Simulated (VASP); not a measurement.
# HfO2 (Fm-3m) in VASP: a series of runs

HfO2 is run at these levels: PBE; tasks: single point.

All numbers are computed with VASP 6.6.1; they aren't measurements. Logs are shortened: lines on timing, memory, paths and dates and some standing lists are left out, and cuts for length are marked.

## Step 1: The cell of the first run

The structure is cubic, space group Fm-3m (No. 225). Conventional cell: a = 5.149 Å, b = 5.149 Å, c = 5.149 Å, α = 90.00°, β = 90.00°, γ = 90.00°. Within 2.9 Å of Hf (site symmetry m-3m) lie 8 O at 2.23 Å. O (site symmetry -43m) has 4 Hf at 2.23 Å and 6 O at 2.57 Å within 2.9 Å.

## Step 2: Single point, PBE (11.38 Å³/atom)

Contents of INCAR:

```
PREC = Accurate ; ENCUT = 600
EDIFF = 1E-6 ; ISMEAR = -1
SIGMA = 0.02 ; LREAL = False
LASPH = True ; NELM = 120
ALGO = Normal ; ISIF = 2
LWAVE = False ; LCHARG = False
GGA = PE ; NBANDS = 18
GGA_COMPAT = False
```

Contents of KPOINTS:

```
Automatic mesh
0
Gamma
  10 10 10
```

Contents of POSCAR:

```
HfO2
1.0
    0.0000000000      2.5744375797      2.5744375797
    2.5744375797      0.0000000000      2.5744375797
    2.5744375797      2.5744375797      0.0000000000
Hf O
1 2
Direct
    0.0000000000      0.0000000000      0.0000000000
    0.2500000000      0.2500000000      0.2500000000
    0.7500000000      0.7500000000      0.7500000000
```

Potentials or basis: VASP PAW PBE potentials, release 64 (Hf_pv, O).

Started as:

```console
$ cat potpaw_PBE.64/Hf_pv/POTCAR potpaw_PBE.64/O/POTCAR > POTCAR
$ mpirun -np 1 vasp_std > vasp.out
```

OUTCAR:

```text
PREC = Accurate
   ENCUT = 600
   EDIFF = 1E-6
   ISMEAR = -1
   LREAL = False
   LASPH = True
   NELM = 120
   ISIF = 2
   GGA = PE

 ion  position               nearest neighbor table
   1  0.000  0.000  0.000-   2 2.23   3 2.23   3 2.23   3 2.23   3 2.23   2 2.23   2 2.23   2 2.23

   2  0.250  0.250  0.250-   1 2.23   1 2.23   1 2.23   1 2.23
   3  0.750  0.750  0.750-   1 2.23   1 2.23   1 2.23   1 2.23

  LATTYP: Found a face centered cubic cell.
 ALAT       =     5.1488751594

  Lattice vectors:

 A1 = (   0.0000000000,   2.5744375797,   2.5744375797)
 A2 = (   2.5744375797,   0.0000000000,   2.5744375797)
 A3 = (   2.5744375797,   2.5744375797,   0.0000000000)

Analysis of symmetry for initial positions (statically):
=====================================================================
 Subroutine PRICEL returns:
 Original cell was already a primitive cell.

 Routine SETGRP: Setting up the symmetry group for a
 face centered cubic supercell.

 Subroutine GETGRP returns: Found 48 space group operations
 (whereof 48 operations were pure point group operations)
 out of a pool of 48 trial point group operations.

The static configuration has the point symmetry O_h .

Analysis of symmetry for dynamics (positions and initial velocities):
=====================================================================
 Subroutine PRICEL returns:
 Original cell was already a primitive cell.

 Routine SETGRP: Setting up the symmetry group for a
 face centered cubic supercell.

 Subroutine GETGRP returns: Found 48 space group operations
 (whereof 48 operations were pure point group operations)
 out of a pool of 48 trial point group operations.

The dynamic configuration has the point symmetry O_h .

 Subroutine INISYM returns: Found 48 space group operations
 (whereof 48 operations are pure point group operations),
 and found     1 'primitive' translations

----------------------------------------------------------------------------------------

                                     Primitive cell

  volume of cell :      34.1253

  direct lattice vectors                    reciprocal lattice vectors
     0.000000000  2.574437580  2.574437580    -0.194217177  0.194217177  0.194217177
     2.574437580  0.000000000  2.574437580     0.194217177 -0.194217177  0.194217177
     2.574437580  2.574437580  0.000000000     0.194217177  0.194217177 -0.194217177

[... 83 lines left out ...]
   ENCUT  =  600.0 eV  44.10 Ry    6.64 a.u.   7.27  7.27  7.27*2*pi/ulx,y,z
   NELM   =    120;   NELMIN=  2; NELMDL= -5     # of ELM steps
   EDIFF  = 0.1E-05   stopping-criterion for ELM
   LREAL  =      F    real-space projection
   EDIFFG = 0.1E-04   stopping-criterion for IOM
   NSW    =      0    number of steps for IOM
   IBRION =     -1    ionic relax: 0-MD 1-quasi-New 2-CG
   NFREE  =      0    steps in history (QN), initial steepest desc. (CG)
   ISIF   =      2    stress and relaxation
   ISYM   =      2    0-nonsym 1-usesym 2-fastsym
   POTIM  = 0.5000    time-step for ionic-motion
   TEBEG  =    0.0;   TEEND  =   0.0 temperature during run
   PSTRESS=    0.0 pullay stress
   NELECT =      22.0000    total number of electrons
   NUPDOWN=      -1.0000    fix difference up-down
   EMIN   =  10.00;   EMAX   =-10.00  energy-range for DOS
   EFERMI =   0.00;   METHOD = LEGACY
   ISMEAR =    -1;   SIGMA  =   0.02  broadening in eV -4-tet -1-fermi 0-gaus
   EFERMI_NEDOS =   21; number of points for ismear=-14 and -15
   IALGO  =     38    algorithm
   IMIX   =      4    mixing-type and parameters
     AMIX     =   0.40;   BMIX     =  1.00
     AMIX_MAG =   1.60;   BMIX_MAG =  1.00
  volume/ion in A,a.u.               =      11.38        76.76
  Fermi-wavevector in a.u.,A,eV,Ry     =   1.414241  2.672528 27.212700  2.000077
  Thomas-Fermi vector in A             =   2.535803
   LORBIT       =      0    0 simple, 1 ext, 2 COOP (PROOUT), +10 PAW based schemes
   GGA     = PE    functional components
   LHFCALC =     F    Hartree Fock is set to
   AEXX    =    0.0000 exact exchange contribution
   IVDW    =     0    specifies the selected vdW correction
   LEPSILON=     F    determine dielectric tensor
   LRPA    =     F    only Hartree local field effects (RPA)
 non-spin polarized calculation
  energy-cutoff  :      600.00
  volume of cell :       34.13
 maximum number of plane-waves:      1159
 NGX is ok and might be reduce to    30
   NGX = 15   NGY = 15   NGZ = 15

 number of electron      21.9999994 magnetization

 Free energy of the ion-electron system (eV)
  ---------------------------------------------------
  ext. energy  EPLUGINS =         0.00000000
  ---------------------------------------------------
  free energy    TOTEN  =       -30.20548941 eV

  energy without entropy =      -30.20548941  energy(sigma->0) =      -30.20548941

 E-fermi :   4.3541     XC(G=0): -11.5924

 val. band max:        3.8883321694   @ k =   0.5000   0.5000   0.0000
 cond. band min:       7.5646815236   @ k =   0.5000   0.5000   0.0000
 fundamental gap:      3.6763493542
 Fermi energy:         4.3540564187

 k-point     1 :       0.0000    0.0000    0.0000
  band No.  band energies     occupation
      1     -26.0146      2.00000
      2     -26.0146      2.00000
      3     -26.0146      2.00000
      4     -14.5595      2.00000
      5     -11.7548      2.00000
      6      -1.1763      2.00000
[... 481 lines left out ...]
      5     -12.7066      2.00000
      6      -1.3096      2.00000
[... 10 lines left out ...]
     17      13.7881      0.00000
     18      17.0185      0.00000

 [... further k-points ...]

------------------------ aborting loop because EDIFF is reached ----------------------------------------

  FORCE on cell =-STRESS in cart. coord.  units (eV):
  Direction    XX          YY          ZZ          XY          YZ          ZX
  --------------------------------------------------------------------------------------
  -------------------------------------------------------------------------------------
  Total       -2.2408698     -2.2408698     -2.2408698      0.0000000      0.0000000     -0.0000000
  in kB     -105.2083252   -105.2083252   -105.2083252      0.0000000      0.0000000     -0.0000000
  external PRESSURE =    -105.2083252 kB  Pullay stress =       0.0000000 kB

 VOLUME and BASIS-vectors are now :
 -----------------------------------------------------------------------------
  energy-cutoff  :      600.00
  volume of cell :       34.13
      direct lattice vectors                 reciprocal lattice vectors
     0.000000000  2.574437580  2.574437580    -0.194217177  0.194217177  0.194217177
     2.574437580  0.000000000  2.574437580     0.194217177 -0.194217177  0.194217177
     2.574437580  2.574437580  0.000000000     0.194217177  0.194217177 -0.194217177

 POSITION                                       TOTAL-FORCE (eV/Angst)
 -----------------------------------------------------------------------------------
      0.00000      0.00000      0.00000        -0.000000      0.000000      0.000000
      1.28722      1.28722      1.28722         0.000000      0.000000      0.000000
      3.86166      3.86166      3.86166        -0.000000     -0.000000     -0.000000
 -----------------------------------------------------------------------------------
    total drift:                                0.000000     -0.000000      0.000000

  FREE ENERGIE OF THE ION-ELECTRON SYSTEM (eV)
  ---------------------------------------------------
  free  energy   TOTEN  =       -30.2054894091 eV

  energy  without entropy=      -30.2054894091  energy(sigma->0) =      -30.20548941
```

Run time: 27 s. Hardware: 1 thread of Intel Xeon 8481C, shared host; peak memory 0.19 GiB.

Results:

```yaml
Free_energy: -30.2055 eV
Pressure: -10.5 GPa
Band_gap_on_the_k_mesh: 3.68 eV
```

Caveat: the cell stands under tension; spin-orbit coupling is left out, which moves the levels of the heavy elements. A k mesh can miss the band edges.

## Step 3: Single point, PBE (10.48 Å³/atom)

This run uses another cell than the first one, of 10.48 Å³/atom.

Contents of INCAR:

```
SYSTEM = HfO2
PREC     = Accurate       ! precision mode
ENCUT    = 600            ! plane-wave cutoff, eV
EDIFF    = 1E-6           ! SCF threshold, eV
ISMEAR   = -1             ! smearing method
SIGMA    = 0.02           ! smearing width, eV
LREAL    = .False.        ! projectors in reciprocal space
LASPH    = .True.         ! aspherical terms in the spheres
NELM     = 120            ! most SCF steps
ALGO     = Normal         ! electronic algorithm
ISIF     = 2              ! what is computed and relaxed
LWAVE    = .False.        ! write WAVECAR
LCHARG   = .True.         ! write CHGCAR
GGA      = PE             ! functional
LELF     = .True.         ! ELF
LVHAR    = .True.       
NBANDS   = 18             ! bands
GGA_COMPAT= .False.
```

Contents of KPOINTS:

```
regular mesh
0
Gamma
  10 10 10
  0 0 0
```

Contents of POSCAR:

```
HfO2
1.0
    0.0000000000      2.5052914730      2.5052914730
    2.5052914730      0.0000000000      2.5052914730
    2.5052914730      2.5052914730      0.0000000000
Hf O
1 2
Direct
    0.0000000000      0.0000000000      0.0000000000
    0.2500000000      0.2500000000      0.2500000000
    0.7500000000      0.7500000000      0.7500000000
```

Potentials or basis: VASP PAW PBE potentials, release 64 (Hf_pv, O).

Started as:

```console
$ cat potpaw_PBE.64/Hf_pv/POTCAR potpaw_PBE.64/O/POTCAR > POTCAR
$ mpirun -np 1 vasp_std > vasp.out
```

Wall time 29 s (1 thread of Intel Xeon 8481C, shared host); peak memory 0.18 GiB.

It converged, with:

| Quantity | Value |
| --- | --- |
| Free energy | -30.2164 eV |
| Pressure | 9.8 GPa |
| Band gap on the k mesh | 3.90 eV |

Levels at points of the mesh, in eV from the valence-band top:
```csv
k point,band 8,band 9,band 10,band 11,band 12,band 13,band 14,band 15
"(0.00, 0.00, 0.00)",-5.56,-0.62,-0.62,-0.62,3.97,3.97,6.12,10.88
"(0.50, 0.00, 0.00)",-3.10,-2.81,-1.87,-1.87,4.74,4.74,7.33,9.18
"(0.50, 0.50, 0.00)",-3.54,-1.59,-1.59,0.00,3.90,5.70,6.97,8.48
```

Caveat: the cell stands under pressure; spin-orbit coupling is left out, which moves the levels of the heavy elements. A k mesh can miss the band edges.
